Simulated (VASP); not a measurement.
# HfZrS3 (Pm-3m) in VASP: single point with PBE

Aim: the single point of HfZrS3 with PBE.

All numbers are computed with VASP 6.6.1; they aren't measurements. Logs are shortened: lines on timing, memory, paths and dates and some standing lists are left out, and cuts for length are marked.

**1. The cell of the first run**

It takes space group Pm-3m (No. 221, cubic). The conventional cell has a = 4.837 Å, b = 4.837 Å, c = 4.837 Å, α = 90.00°, β = 90.00°, γ = 90.00°. Within 3.2 Å of Zr (site symmetry m-3m) lie 6 S at 2.42 Å. Within 4.5 Å of Hf (site symmetry m-3m) lie 12 S at 3.42 Å and 8 Zr at 4.19 Å. S (site symmetry 4/mmm) has 2 Zr at 2.42 Å within 3.2 Å.

The cell was generated, and may not be a known phase.

**2. Single point, PBE, collinear spin**

File INCAR:

```
PREC = Accurate
ENCUT = 500
EDIFF = 1E-6
ISMEAR = 0
SIGMA = 0.1
LREAL = F
LASPH = T
NELM = 200
ALGO = Normal
ISIF = 2
LWAVE = F
LCHARG = T
ISPIN = 2
MAGMOM = 1 0 0 0 0
LORBIT = 11
LMAXMIX = 4
GGA = PE
LELF = T
LVHAR = T
NBANDS = 32
GGA_COMPAT = F
```

File KPOINTS:

```
regular mesh
0
Gamma
  4 4 4
```

File POSCAR:

```
HfZrS3
1.0
    4.8366347600      0.0000000000      0.0000000000
    0.0000000000      4.8366347600      0.0000000000
    0.0000000000      0.0000000000      4.8366347600
Zr Hf S
1 1 3
Direct
    0.0000000000      0.0000000000      0.0000000000
    0.5000000000      0.5000000000      0.5000000000
    0.5000000000      0.0000000000      0.0000000000
    0.0000000000      0.5000000000      0.0000000000
    0.0000000000      0.0000000000      0.5000000000
```

Potentials or basis: VASP PAW PBE potentials, release 64 (Zr_sv, Hf_pv, S).

On the command line:

```console
> cat potpaw_PBE.64/Zr_sv/POTCAR potpaw_PBE.64/Hf_pv/POTCAR potpaw_PBE.64/S/POTCAR > POTCAR
> mpirun -np 1 vasp_std > vasp.out
```

OUTCAR:

```text
PREC = Accurate
   ENCUT = 500
   EDIFF = 1E-6
   ISMEAR = 0
   LREAL = F
   LASPH = T
   NELM = 200
   ISIF = 2
   ISPIN = 2
   LORBIT = 11
   GGA = PE

 ion  position               nearest neighbor table
   1  0.000  0.000  0.000-   3 2.42   4 2.42   5 2.42   5 2.42   4 2.42   3 2.42
   2  0.500  0.500  0.500-
   3  0.500  0.000  0.000-   1 2.42   1 2.42
   4  0.000  0.500  0.000-   1 2.42   1 2.42
   5  0.000  0.000  0.500-   1 2.42   1 2.42

  LATTYP: Found a simple cubic cell.
 ALAT       =     4.8366347600

  Lattice vectors:

 A1 = (   4.8366347600,   0.0000000000,   0.0000000000)
 A2 = (   0.0000000000,   4.8366347600,   0.0000000000)
 A3 = (   0.0000000000,   0.0000000000,   4.8366347600)

Analysis of symmetry for initial positions (statically):
=====================================================================
 Subroutine PRICEL returns:
 Original cell was already a primitive cell.

 Routine SETGRP: Setting up the symmetry group for a
 simple cubic supercell.

 Subroutine GETGRP returns: Found 48 space group operations
 (whereof 48 operations were pure point group operations)
 out of a pool of 48 trial point group operations.

The static configuration has the point symmetry O_h .

Analysis of symmetry for dynamics (positions and initial velocities):
=====================================================================
 Subroutine PRICEL returns:
 Original cell was already a primitive cell.

 Routine SETGRP: Setting up the symmetry group for a
 simple cubic supercell.

 Subroutine GETGRP returns: Found 48 space group operations
 (whereof 48 operations were pure point group operations)
 out of a pool of 48 trial point group operations.

The dynamic configuration has the point symmetry O_h .

Analysis of structural, dynamic, and magnetic symmetry:
=====================================================================
 Subroutine PRICEL returns:
 Original cell was already a primitive cell.

 Routine SETGRP: Setting up the symmetry group for a
 simple cubic supercell.

 Subroutine GETGRP returns: Found 48 space group operations
 (whereof 48 operations were pure point group operations)
 out of a pool of 48 trial point group operations.

The overall configuration has the point symmetry O_h .

 Subroutine INISYM returns: Found 48 space group operations
 (whereof 48 operations are pure point group operations),
 and found     1 'primitive' translations

----------------------------------------------------------------------------------------

                                     Primitive cell

  volume of cell :     113.1436

  direct lattice vectors                    reciprocal lattice vectors
     4.836634760  0.000000000  0.000000000     0.206755327  0.000000000  0.000000000
     0.000000000  4.836634760  0.000000000     0.000000000  0.206755327  0.000000000
     0.000000000  0.000000000  4.836634760     0.000000000  0.000000000  0.206755327

  length of vectors
     4.836634760  4.836634760  4.836634760     0.206755327  0.206755327  0.206755327

  position of ions in fractional coordinates (direct lattice)
     0.000000000  0.000000000  0.000000000
     0.500000000  0.500000000  0.500000000
     0.500000000  0.000000000  0.000000000
     0.000000000  0.500000000  0.000000000
     0.000000000  0.000000000  0.500000000

  ion indices of the primitive-cell ions
   primitive index   ion index
                 1           1
                 2           2
                 3           3
                 4           4
                 5           5

----------------------------------------------------------------------------------------

 KPOINTS: regular mesh

Automatic generation of k-mesh.
 Grid dimensions read from file:
 generate k-points for:    4    4    4

 Generating k-lattice:

  Cartesian coordinates                     Fractional coordinates (reciprocal lattice)
     0.051688832  0.000000000  0.000000000     0.250000000  0.000000000  0.000000000
     0.000000000  0.051688832  0.000000000     0.000000000  0.250000000  0.000000000
     0.000000000  0.000000000  0.051688832     0.000000000  0.000000000  0.250000000

  Length of vectors
     0.051688832  0.051688832  0.051688832

  Shift w.r.t. Gamma in fractional coordinates (k-lattice)
     0.000000000  0.000000000  0.000000000

 Subroutine IBZKPT returns following result:
 ===========================================

 Found     10 irreducible k-points:

 Following reciprocal coordinates:
            Coordinates               Weight
  0.000000  0.000000  0.000000      1.000000
  0.250000  0.000000  0.000000      6.000000
  0.500000  0.000000  0.000000      3.000000
  0.250000  0.250000  0.000000     12.000000
  0.500000  0.250000  0.000000     12.000000
  0.500000  0.500000  0.000000      3.000000
  0.250000  0.250000  0.250000      8.000000
  0.500000  0.250000  0.250000     12.000000
  0.500000  0.500000  0.250000      6.000000
  0.500000  0.500000  0.500000      1.000000
   k-points           NKPTS =     10   k-points in BZ     NKDIM =     10   number of bands    NBANDS=     32
   number of dos      NEDOS =    301   number of ions     NIONS =      5
   total plane-waves  NPLWV =  46656
   dimension x,y,z NGX =    36 NGY =   36 NGZ =   36
   dimension x,y,z NGXF=    72 NGYF=   72 NGZF=   72
   ions per type =               1   1   3
   NGX,Y,Z   is equivalent  to a cutoff of  12.37, 12.37, 12.37 a.u.
   NGXF,Y,Z  is equivalent  to a cutoff of  24.75, 24.75, 24.75 a.u.
 SYSTEM =  unknown system
   PREC   = accura    normal or accurate (medium, high low for compatibility)
   ISTART =      0    job   : 0-new  1-cont  2-samecut
   ICHARG =      2    charge: 1-file 2-atom 10-const
   ISPIN  =      2    spin polarized calculation?
   LNONCOLLINEAR =      F non collinear calculations
   LSORBIT =      F    spin-orbit coupling
   LASPH  =      T    aspherical Exc in radial PAW
   ENCUT  =  500.0 eV  36.75 Ry    6.06 a.u.   8.82  8.82  8.82*2*pi/ulx,y,z
   NELM   =    200;   NELMIN=  2; NELMDL= -5     # of ELM steps
   EDIFF  = 0.1E-05   stopping-criterion for ELM
   LREAL  =      F    real-space projection
   EDIFFG = 0.1E-04   stopping-criterion for IOM
   NSW    =      0    number of steps for IOM
   IBRION =     -1    ionic relax: 0-MD 1-quasi-New 2-CG
   NFREE  =      0    steps in history (QN), initial steepest desc. (CG)
   ISIF   =      2    stress and relaxation
   ISYM   =      2    0-nonsym 1-usesym 2-fastsym
   POTIM  = 0.5000    time-step for ionic-motion
   TEBEG  =    0.0;   TEEND  =   0.0 temperature during run
   PSTRESS=    0.0 pullay stress
   NELECT =      40.0000    total number of electrons
   NUPDOWN=      -1.0000    fix difference up-down
   EMIN   =  10.00;   EMAX   =-10.00  energy-range for DOS
   EFERMI =   0.00;   METHOD = LEGACY
   ISMEAR =     0;   SIGMA  =   0.10  broadening in eV -4-tet -1-fermi 0-gaus
   EFERMI_NEDOS =   21; number of points for ismear=-14 and -15
   IALGO  =     38    algorithm
   IMIX   =      4    mixing-type and parameters
     AMIX     =   0.40;   BMIX     =  1.00
     AMIX_MAG =   1.60;   BMIX_MAG =  1.00
  volume/ion in A,a.u.               =      22.63       152.71
  Fermi-wavevector in a.u.,A,eV,Ry     =   1.157581  2.187512 18.231734  1.339995
  Thomas-Fermi vector in A             =   2.294191
   LORBIT       =     11    0 simple, 1 ext, 2 COOP (PROOUT), +10 PAW based schemes
   GGA     = PE    functional components
   LHFCALC =     F    Hartree Fock is set to
   AEXX    =    0.0000 exact exchange contribution
   IVDW    =     0    specifies the selected vdW correction
   LEPSILON=     F    determine dielectric tensor
   LRPA    =     F    only Hartree local field effects (RPA)
 spin polarized calculation
 Gauss-broadening in eV      SIGMA  =   0.10
  energy-cutoff  :      500.00
  volume of cell :      113.14
 maximum number of plane-waves:      2897
 NGX is ok and might be reduce to    36

 number of electron      39.9999994 magnetization       0.0008804

 number of electron      39.9999994 magnetization      -0.0004035

 Free energy of the ion-electron system (eV)
  ---------------------------------------------------
  ext. energy  EPLUGINS =         0.00000000
  ---------------------------------------------------
  free energy    TOTEN  =       -32.56672921 eV

  energy without entropy =      -32.52730204  energy(sigma->0) =      -32.54701563

 E-fermi :   6.0030     XC(G=0):  -9.9923

 val. band max:        5.9994500568   @ k =   0.2500   0.2500   0.2500
 cond. band min:       6.0237176557   @ k =   0.5000   0.5000   0.0000
 fundamental gap:      0.0242675989
 Fermi energy:         6.0030082821

 spin component 1

 k-point     1 :       0.0000    0.0000    0.0000
  band No.  band energies     occupation
      1     -43.4505      1.00000
      2     -27.4092      1.00000
      3     -27.4092      1.00000
      4     -27.4092      1.00000
      5     -21.6441      1.00000
      6     -21.6441      1.00000
[... 24 lines left out ...]
     31      12.4661      0.00000
     32      13.1057      0.00000

 k-point     2 :       0.2500    0.0000    0.0000
  band No.  band energies     occupation
      1     -43.4502      1.00000
      2     -27.4104      1.00000
      3     -27.4091      1.00000
      4     -27.4091      1.00000
      5     -21.6645      1.00000
      6     -21.6436      1.00000
[... 24 lines left out ...]
     31      11.0829      0.00000
     32      12.5676      0.00000
[... 243 lines left out ...]
     31      12.2124      0.00000
     32      12.2124      0.00000

 k-point    10 :       0.5000    0.5000    0.5000
  band No.  band energies     occupation
      1     -43.4488      1.00000
      2     -27.4110      1.00000
      3     -27.4110      1.00000
      4     -27.4110      1.00000
      5     -21.6824      1.00000
      6     -21.6824      1.00000
[... 24 lines left out ...]
     31      12.6782      0.00000
     32      13.4856      0.00000
 Fermi energy:         6.0030082821

 spin component 2

 k-point     1 :       0.0000    0.0000    0.0000
  band No.  band energies     occupation
      1     -43.4506      1.00000
      2     -27.4093      1.00000
      3     -27.4093      1.00000
      4     -27.4093      1.00000
      5     -21.6441      1.00000
      6     -21.6441      1.00000
[... 24 lines left out ...]
     31      12.4661      0.00000
     32      13.1057      0.00000

 k-point     2 :       0.2500    0.0000    0.0000
  band No.  band energies     occupation
      1     -43.4503      1.00000
      2     -27.4105      1.00000
      3     -27.4092      1.00000
      4     -27.4092      1.00000
      5     -21.6645      1.00000
      6     -21.6436      1.00000
[... 24 lines left out ...]
     31      11.0828      0.00000
     32      12.5674      0.00000
[... 243 lines left out ...]
     31      12.2122      0.00000
     32      12.2122      0.00000

 k-point    10 :       0.5000    0.5000    0.5000
  band No.  band energies     occupation
      1     -43.4488      1.00000
      2     -27.4111      1.00000
      3     -27.4111      1.00000
      4     -27.4111      1.00000
      5     -21.6824      1.00000
      6     -21.6824      1.00000
[... 24 lines left out ...]
     31      12.6781      0.00000
     32      13.4854      0.00000

------------------------ aborting loop because EDIFF is reached ----------------------------------------

  FORCE on cell =-STRESS in cart. coord.  units (eV):
  Direction    XX          YY          ZZ          XY          YZ          ZX
  --------------------------------------------------------------------------------------
  -------------------------------------------------------------------------------------
  Total        0.8376347      0.8376347      0.8376347     -0.0000000      0.0000000     -0.0000000
  in kB       11.8613839     11.8613839     11.8613839     -0.0000000      0.0000000     -0.0000000
  external PRESSURE =      11.8613839 kB  Pullay stress =       0.0000000 kB

 VOLUME and BASIS-vectors are now :
 -----------------------------------------------------------------------------
  energy-cutoff  :      500.00
  volume of cell :      113.14
      direct lattice vectors                 reciprocal lattice vectors
     4.836634760  0.000000000  0.000000000     0.206755327  0.000000000  0.000000000
     0.000000000  4.836634760  0.000000000     0.000000000  0.206755327  0.000000000
     0.000000000  0.000000000  4.836634760     0.000000000  0.000000000  0.206755327

 POSITION                                       TOTAL-FORCE (eV/Angst)
 -----------------------------------------------------------------------------------
      0.00000      0.00000      0.00000         0.000000      0.000000      0.000000
      2.41832      2.41832      2.41832         0.000000      0.000000      0.000000
      2.41832      0.00000      0.00000         0.000000      0.000000      0.000000
      0.00000      2.41832      0.00000         0.000000      0.000000      0.000000
      0.00000      0.00000      2.41832         0.000000      0.000000      0.000000
 -----------------------------------------------------------------------------------
    total drift:                                0.000000      0.000000     -0.000000

  FREE ENERGIE OF THE ION-ELECTRON SYSTEM (eV)
  ---------------------------------------------------
  free  energy   TOTEN  =       -32.5667292147 eV

  energy  without entropy=      -32.5273020385  energy(sigma->0) =      -32.54701563

 total charge

# of ion       s       p       d       tot
------------------------------------------
    1        2.194   6.052   1.668   9.914
    2        0.293   6.027   1.192   7.512
    3        1.350   2.406   0.000   3.756
    4        1.350   2.406   0.000   3.756
    5        1.350   2.406   0.000   3.756
--------------------------------------------------
tot          6.536  19.296   2.860  28.693

 magnetization (x)

# of ion       s       p       d       tot
------------------------------------------
    1        0.000   0.000  -0.000  -0.000
    2       -0.000  -0.000  -0.000  -0.000
    3       -0.000  -0.000   0.000  -0.000
    4       -0.000  -0.000   0.000  -0.000
    5       -0.000  -0.000   0.000  -0.000
--------------------------------------------------
tot         -0.000  -0.000  -0.000  -0.000
```

Run time: 2.6 min. Hardware: 1 thread of Intel Xeon (Emerald Rapids), shared host; peak memory 0.27 GiB.

What came out:

```
Free energy                                           : -32.5667 eV
Pressure                                              : 1.2 GPa
Band gap on the k mesh                                : zero (filled and empty bands overlap)
Net moment                                            : 0.00 μB per cell
Valence electrons inside the program's atomic spheres : Zr 9.91; Hf 7.51; S 3.76
```

Caveat: spin-orbit coupling is left out, which moves the levels of the heavy elements.

The gap in the log of VASP goes by the Fermi energy; the results here count the filled bands.